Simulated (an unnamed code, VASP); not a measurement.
Two plane-wave programs on Mg

```
CELL_PARAMETERS angstrom
3.18928 0.00000 0.00000
-1.59464 2.76200 0.00000
0.00000 0.00000 5.10744
ATOMIC_POSITIONS crystal
Mg 0.33333 0.66667 0.25000
Mg 0.66667 0.33333 0.75000
```

Alike in both runs: functional PBEsol; k mesh 15 × 15 × 8; occupations gaussian, width 0.1 eV; no spin polarisation.

The unnamed code relaxed the structure, and its values are those at the end. VASP's run is a single point on that final structure, the one shown.

|  | VASP | unnamed code |
| --- | --- | --- |
| version | VASP 6.6.1 | unnamed code |
| potentials or method | VASP PAW PBE potentials, release 64 (Mg) | scalar-relativistic, plane waves, PAW |
| plane-wave cutoff (eV) | 520 | 420 |
| valence electrons in the cell | 4 | 20 |

```tsv
	VASP	unnamed code	unnamed code less VASP
gap on the k mesh at the Fermi level (eV)	none	none	-
pressure (GPa)	0.0	0.0	+0.05
```

VASP's potentials were made for PBE, not for PBEsol. A gap of «none» marks a metal or a gap that the smearing closes. The functional is the same, so the differences come from potentials, cutoffs and numerics. VASP's potentials hold 4 valence electrons a cell and the unnamed code's 20, so a difference there can come from the potentials and not from the codes.
